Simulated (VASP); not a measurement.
# SiH2C in VASP: relaxation of the atoms with PBE+D3(BJ)

Aim: the relaxation of the atoms of SiH2C with PBE+D3(BJ).

Everything below comes from runs of VASP 6.6.1. Logs are shortened: lines on timing, memory, paths and dates and some standing lists are left out, and cuts for length are marked.

## (1) The cell of the first run

The cell holds a slab with vacuum, 8 atoms: a = 3.110 Å, b = 3.110 Å, c = 23.858 Å, α = 90.00°, β = 90.00°, γ = 120.00°.

## (2) Relaxation of the atoms, PBE+D3(BJ) (layers slid over each other)

File INCAR:

```
PREC = Accurate
ENCUT = 520
EDIFF = 1E-7
ISMEAR = 0
SIGMA = 0.05
LREAL = F
LASPH = T
NELM = 120
ALGO = Normal
ISIF = 2
LWAVE = F
LCHARG = F
LDIPOL = T
IDIPOL = 3
DIPOL = 0.5 0.5 0.366
GGA = PE
IVDW = 12
IBRION = 2
NSW = 40
EDIFFG = -0.003
GGA_COMPAT = F
NELMIN = 4
NELMDL = -8
```

File KPOINTS:

```
Automatic mesh
0
Gamma
  9 9 1
```

File POSCAR:

```
SiH2C
1.0
    3.1097591891      0.0000000000      0.0000000000
   -1.5548795945      2.6931304574      0.0000000000
    0.0000000000      0.0000000000     23.8580033792
C Si H
2 2 4
Selective dynamics
Direct
    0.3333333333      0.6666666667      0.2754407329  F F T
    0.1666666667      1.3333333333      0.4879953733  F F T
    0.6666666667      0.3333333333      0.2513101074  F F T
    0.5000000000      1.0000000000      0.4638117729  F F T
    0.3333333333      0.6666666667      0.3217681514  F F T
    0.6666666667      0.3333333333      0.1886159512  F F F
    0.1666666667      1.3333333333      0.5343638050  F F T
    0.5000000000      1.0000000000      0.4011824127  F F T
```

Potentials or basis: VASP PAW PBE potentials, release 64 (C, Si, H).

Run with:

```console
$ cat potpaw_PBE.64/C/POTCAR potpaw_PBE.64/Si/POTCAR potpaw_PBE.64/H/POTCAR > POTCAR
$ mpirun -np 1 vasp_std > vasp.out
```

OUTCAR:

```text
PREC = Accurate
   ENCUT = 520
   EDIFF = 1E-7
   ISMEAR = 0
   LREAL = F
   LASPH = T
   NELM = 120
   ISIF = 2
   GGA = PE
   IVDW = 12
   IBRION = 2
   NSW = 40
   EDIFFG = -0.003
   NELMIN = 4
   NELMDL = -8
 IVDW          = 12

 ion  position               nearest neighbor table
   1  0.333  0.667  0.275-   5 1.11   3 1.89   3 1.89   3 1.89
   2  0.167  0.333  0.488-   7 1.11   4 1.89   4 1.89   4 1.89
   3  0.667  0.333  0.251-   6 1.50   1 1.89   1 1.89   1 1.89
   4  0.500  0.000  0.464-   8 1.49   2 1.89   2 1.89   2 1.89
   5  0.333  0.667  0.322-   1 1.11
   6  0.667  0.333  0.189-   3 1.50
   7  0.167  0.333  0.534-   2 1.11
   8  0.500  0.000  0.401-   4 1.49

  LATTYP: Found a hexagonal cell.
 ALAT       =     3.1097591891
 C/A-ratio  =     7.6719777733

  Lattice vectors:

 A1 = (   3.1097591891,   0.0000000000,   0.0000000000)
 A2 = (  -1.5548795945,   2.6931304574,   0.0000000000)
 A3 = (   0.0000000000,   0.0000000000,  23.8580033792)

Analysis of symmetry for initial positions (statically):
=====================================================================
 Subroutine PRICEL returns:
 Original cell was already a primitive cell.

 Routine SETGRP: Setting up the symmetry group for a
 hexagonal supercell.

 Subroutine GETGRP returns: Found  2 space group operations
 (whereof  2 operations were pure point group operations)
 out of a pool of 24 trial point group operations.

The static configuration has the point symmetry C_1h.

Analysis of symmetry for dynamics (positions and initial velocities):
=====================================================================
 Subroutine PRICEL returns:
 Original cell was already a primitive cell.

 Routine SETGRP: Setting up the symmetry group for a
 hexagonal supercell.

 Subroutine GETGRP returns: Found  2 space group operations
 (whereof  2 operations were pure point group operations)
 out of a pool of 24 trial point group operations.

The dynamic configuration has the point symmetry C_1h.

Analysis of constrained symmetry for selective dynamics:
=====================================================================
 Subroutine PRICEL returns:
 Original cell was already a primitive cell.

 Routine SETGRP: Setting up the symmetry group for a
 hexagonal supercell.

 Subroutine GETGRP returns: Found  2 space group operations
 (whereof  2 operations were pure point group operations)
 out of a pool of 24 trial point group operations.

The constrained configuration has the point symmetry C_1h.

 Subroutine INISYM returns: Found  2 space group operations
 (whereof  2 operations are pure point group operations),
 and found     1 'primitive' translations

----------------------------------------------------------------------------------------

                                     Primitive cell

  volume of cell :     199.8105

  direct lattice vectors                    reciprocal lattice vectors
     3.109759189  0.000000000  0.000000000     0.321568308  0.185657549  0.000000000
    -1.554879595  2.693130457  0.000000000     0.000000000  0.371315098  0.000000000
     0.000000000  0.000000000 23.858003379     0.000000000  0.000000000  0.041914656

  length of vectors
     3.109759189  3.109759189 23.858003379     0.371315098  0.371315098  0.041914656

  position of ions in fractional coordinates (direct lattice)
     0.333333333  0.666666667  0.275440733
     0.166666667  0.333333333  0.487995373
     0.666666667  0.333333333  0.251310107
     0.500000000  0.000000000  0.463811773
     0.333333333  0.666666667  0.321768151
     0.666666667  0.333333333  0.188615951
     0.166666667  0.333333333  0.534363805
     0.500000000  0.000000000  0.401182413

  ion indices of the primitive-cell ions
   primitive index   ion index
                 1           1
                 2           2
                 3           3
                 4           4
                 5           5
                 6           6
                 7           7
                 8           8

----------------------------------------------------------------------------------------

 KPOINTS: Automatic mesh

Automatic generation of k-mesh.
 Grid dimensions read from file:
 generate k-points for:    9    9    1

 Generating k-lattice:

  Cartesian coordinates                     Fractional coordinates (reciprocal lattice)
     0.035729812  0.020628617  0.000000000     0.111111111  0.000000000  0.000000000
     0.000000000  0.041257233  0.000000000     0.000000000  0.111111111  0.000000000
     0.000000000  0.000000000  0.041914656     0.000000000  0.000000000  1.000000000

  Length of vectors
     0.041257233  0.041257233  0.041914656

  Shift w.r.t. Gamma in fractional coordinates (k-lattice)
     0.000000000  0.000000000  0.000000000

 Subroutine IBZKPT returns following result:
 ===========================================

 Found     25 irreducible k-points:

 Following reciprocal coordinates:
            Coordinates               Weight
  0.000000  0.000000  0.000000      1.000000
  0.111111 -0.000000  0.000000      4.000000
  0.000000  0.111111  0.000000      2.000000
  0.222222  0.000000  0.000000      4.000000
  0.000000  0.222222  0.000000      2.000000
  0.333333  0.000000  0.000000      4.000000
[... 16 lines left out ...]
 -0.222222 -0.444444  0.000000      4.000000
  0.444444  0.333333  0.000000      4.000000
   k-points           NKPTS =     25   k-points in BZ     NKDIM =     25   number of bands    NBANDS=     15
   number of dos      NEDOS =    301   number of ions     NIONS =      8
   total plane-waves  NPLWV = 103680
   dimension x,y,z NGX =    24 NGY =   24 NGZ =  180
   dimension x,y,z NGXF=    48 NGYF=   48 NGZF=  360
   ions per type =               2   2   4
   NGX,Y,Z   is equivalent  to a cutoff of  12.83, 12.83, 12.54 a.u.
   NGXF,Y,Z  is equivalent  to a cutoff of  25.66, 25.66, 25.09 a.u.
 SYSTEM =  unknown system
   PREC   = accura    normal or accurate (medium, high low for compatibility)
   ISTART =      0    job   : 0-new  1-cont  2-samecut
   ICHARG =      2    charge: 1-file 2-atom 10-const
   ISPIN  =      1    spin polarized calculation?
   LNONCOLLINEAR =      F non collinear calculations
   LSORBIT =      F    spin-orbit coupling
   LASPH  =      T    aspherical Exc in radial PAW
   ENCUT  =  520.0 eV  38.22 Ry    6.18 a.u.   5.78  5.78 44.36*2*pi/ulx,y,z
   NELM   =    120;   NELMIN=  4; NELMDL= -8     # of ELM steps
   EDIFF  = 0.1E-06   stopping-criterion for ELM
   LREAL  =      F    real-space projection
   EDIFFG = -.3E-02   stopping-criterion for IOM
   NSW    =     40    number of steps for IOM
   IBRION =      2    ionic relax: 0-MD 1-quasi-New 2-CG
   NFREE  =      1    steps in history (QN), initial steepest desc. (CG)
   ISIF   =      2    stress and relaxation
   ISYM   =      2    0-nonsym 1-usesym 2-fastsym
   POTIM  = 0.5000    time-step for ionic-motion
   TEBEG  =    0.0;   TEEND  =   0.0 temperature during run
   PSTRESS=    0.0 pullay stress
   NELECT =      20.0000    total number of electrons
   NUPDOWN=      -1.0000    fix difference up-down
   EMIN   =  10.00;   EMAX   =-10.00  energy-range for DOS
   EFERMI =   0.00;   METHOD = LEGACY
   ISMEAR =     0;   SIGMA  =   0.05  broadening in eV -4-tet -1-fermi 0-gaus
   EFERMI_NEDOS =   21; number of points for ismear=-14 and -15
   IALGO  =     38    algorithm
   IMIX   =      4    mixing-type and parameters
     AMIX     =   0.40;   BMIX     =  1.00
     AMIX_MAG =   1.60;   BMIX_MAG =  1.00
  volume/ion in A,a.u.               =      24.98       168.55
  Fermi-wavevector in a.u.,A,eV,Ry     =   0.760114  1.436407  7.861083  0.577773
  Thomas-Fermi vector in A             =   1.859059
   LORBIT       =      0    0 simple, 1 ext, 2 COOP (PROOUT), +10 PAW based schemes
   GGA     = PE    functional components
   LHFCALC =     F    Hartree Fock is set to
   AEXX    =    0.0000 exact exchange contribution
   IVDW    =    12    specifies the selected vdW correction
   LEPSILON=     F    determine dielectric tensor
   LRPA    =     F    only Hartree local field effects (RPA)
 conjugate gradient relaxation of ions
 non-spin polarized calculation
 Gauss-broadening in eV      SIGMA  =   0.05
  energy-cutoff  :      520.00
  volume of cell :      199.81
 maximum number of plane-waves:      5407
   NGX = 11   NGY = 11   NGZ = 89

 dipolmoment           0.000000      0.000000      0.000006 electrons x Angstroem

--------------------------------------- Ionic step        1  -------------------------------------------

 number of electron      20.0000004 magnetization

 Free energy of the ion-electron system (eV)
  ---------------------------------------------------
  ext. energy  EPLUGINS =         0.00000000
  ---------------------------------------------------
  free energy    TOTEN  =       -43.84602774 eV

  energy without entropy =      -43.84602774  energy(sigma->0) =      -43.84602774

------------------------ aborting loop because EDIFF is reached ----------------------------------------

 Edisp (eV)   -0.80030

 E8    (eV) :    -0.2727

  FORCE on cell =-STRESS in cart. coord.  units (eV):
  Direction    XX          YY          ZZ          XY          YZ          ZX
  --------------------------------------------------------------------------------------
  -------------------------------------------------------------------------------------
  Total      -0.15832    -0.14264    -0.00387    -0.00000     0.08598     0.00000
  in kB      -1.26945    -1.14372    -0.03100    -0.00000     0.68941     0.00000
  external pressure =       -0.81 kB  Pullay stress =        0.00 kB
[... 115 lines left out ...]
  FREE ENERGIE OF THE ION-ELECTRON SYSTEM (eV)
  ---------------------------------------------------
  free  energy   TOTEN  =       -44.6463655480 eV

  energy  without entropy=      -44.6463655480  energy(sigma->0) =      -44.64636555

[... ionic steps 4 to 32 ...]

--------------------------------------- Ionic step       33  -------------------------------------------

 number of electron      20.0000003 magnetization

------------------------ aborting loop because EDIFF is reached ----------------------------------------

 Edisp (eV)   -0.79627

 E8    (eV) :    -0.2713
[... 81 lines left out ...]
  energy  without entropy=      -44.6466390484  energy(sigma->0) =      -44.64663905

--------------------------------------- Ionic step       35  -------------------------------------------

 number of electron      20.0000003 magnetization

 dipolmoment           0.000000      0.000000     -0.162008 electrons x Angstroem

 Free energy of the ion-electron system (eV)
  ---------------------------------------------------
  ext. energy  EPLUGINS =         0.00000000
  ---------------------------------------------------
  free energy    TOTEN  =       -43.85037577 eV

  energy without entropy =      -43.85037577  energy(sigma->0) =      -43.85037577

 E-fermi :  -1.2797     XC(G=0):  -3.9857

 val. band max:       -1.4976849724   @ k =   0.0000   0.0000   0.0000
 cond. band min:       0.5336377434   @ k =   0.0000   0.0000   0.0000
 fundamental gap:      2.0313227157
 Fermi energy:        -1.2796720813

 k-point     1 :       0.0000    0.0000    0.0000
  band No.  band energies     occupation
      1     -16.6734      2.00000
      2     -14.9489      2.00000
      3     -10.3148      2.00000
      4      -8.5772      2.00000
      5      -5.6635      2.00000
      6      -3.7837      2.00000
      7      -3.2273      2.00000
      8      -3.2270      2.00000
      9      -1.4980      2.00000
     10      -1.4977      2.00000
     11       0.5336      0.00000
     12       2.0141      0.00000
     13       2.5966      0.00000
     14       3.2932      0.00000
     15       3.9943      0.00000
[... 397 lines left out ...]
 k-point    24 :       0.4444    0.3333    0.0000
  band No.  band energies     occupation
      1     -13.9742      2.00000
      2     -12.2545      2.00000
      3      -9.9871      2.00000
      4      -8.2496      2.00000
      5      -7.4904      2.00000
      6      -6.8817      2.00000
      7      -5.8686      2.00000
      8      -5.3389      2.00000
      9      -5.0568      2.00000
     10      -3.5865      2.00000
     11       1.9785      0.00000
     12       3.3801      0.00000
     13       3.8387      0.00000
     14       4.4590      0.00000
     15       5.1620      0.00000

 [... further k-points ...]

------------------------ aborting loop because EDIFF is reached ----------------------------------------

 vacuum level on the upper side and lower side of the slab       (xc-potential included)        -1.794         1.644

 Edisp (eV)   -0.79626

 E8    (eV) :    -0.2713

  FORCE on cell =-STRESS in cart. coord.  units (eV):
  Direction    XX          YY          ZZ          XY          YZ          ZX
  --------------------------------------------------------------------------------------
  -------------------------------------------------------------------------------------
  Total      -0.15671    -0.14424    -0.06152    -0.00000     0.07303     0.00000
  in kB      -1.25662    -1.15657    -0.49328    -0.00000     0.58559     0.00000
  external pressure =       -0.97 kB  Pullay stress =        0.00 kB
[... 23 lines left out ...]
  FREE ENERGIE OF THE ION-ELECTRON SYSTEM (eV)
  ---------------------------------------------------
  free  energy   TOTEN  =       -44.6466396846 eV

  energy  without entropy=      -44.6466396846  energy(sigma->0) =      -44.64663968

 reached required accuracy - stopping structural energy minimisation

 vacuum level on the upper side and lower side of the slab         1.169         4.684
```

Wall time 41 min (1 thread of Intel Xeon 8259CL, shared host); peak memory 0.37 GiB.

What came out:

| Property | Result |
| --- | --- |
| Free energy | -44.6466 eV |
| Energy gained by relaxing | 0.0 meV/atom |
| Ionic steps | 35 |
| Band gap on the k mesh | 2.03 eV |
| Dispersion energy per atom | -0.100 eV |

Step by step:
```tsv
step	energy change (eV)	largest force on free atoms (eV/Å)	pressure (GPa)
1	0.0000	0.0292	-0.08
2	0.0000	0.0515	-0.10
3	0.0000	0.0136	-0.09
4	0.0000	0.0148	-0.08
5	0.0000	0.0096	-0.09
6	-0.0001	0.0057	-0.08
7	-0.0001	0.0091	-0.07
8	-0.0001	0.0065	-0.07
9	-0.0001	0.0061	-0.07
10	-0.0001	0.0043	-0.07
11	-0.0001	0.0081	-0.07
12	-0.0001	0.0056	-0.07
13	-0.0001	0.0070	-0.07
14	-0.0001	0.0074	-0.07
15	-0.0001	0.0091	-0.07
16	-0.0001	0.0146	-0.08
17	-0.0001	0.0255	-0.08
18	-0.0001	0.0475	-0.09
19	-0.0001	0.0473	-0.09
20	-0.0001	0.0466	-0.09
21	-0.0001	0.0451	-0.09
22	-0.0001	0.0422	-0.09
23	-0.0002	0.0362	-0.10
24	-0.0002	0.0246	-0.10
25	-0.0002	0.0555	-0.11
26	-0.0002	0.0349	-0.11
27	-0.0002	0.0294	-0.11
28	-0.0003	0.0133	-0.11
29	-0.0003	0.0168	-0.11
30	-0.0003	0.0136	-0.11
31	-0.0003	0.0099	-0.10
32	-0.0003	0.0103	-0.10
33	-0.0003	0.0034	-0.10
34	-0.0003	0.0032	-0.10
35	-0.0003	0.0008	-0.10
```

Final structure:
```cif
data_structure
_symmetry_space_group_name_H-M 'P 1'
_symmetry_Int_Tables_number 1
_cell_length_a 3.1098
_cell_length_b 3.1098
_cell_length_c 23.8580
_cell_angle_alpha 90.000
_cell_angle_beta 90.000
_cell_angle_gamma 120.000
_cell_volume 199.81
loop_
_atom_site_label
_atom_site_type_symbol
_atom_site_fract_x
_atom_site_fract_y
_atom_site_fract_z
_atom_site_occupancy
C1 C 0.33333 0.66667 0.27541 1
C2 C 0.16667 0.33333 0.48993 1
Si1 Si 0.66667 0.33333 0.25127 1
Si2 Si 0.50000 0.00000 0.46574 1
H1 H 0.33333 0.66667 0.32178 1
H2 H 0.66667 0.33333 0.18862 1
H3 H 0.16667 0.33333 0.53634 1
H4 H 0.50000 0.00000 0.40315 1
```

Caveat: the cell differs from its parent crystal (layers slid over each other).
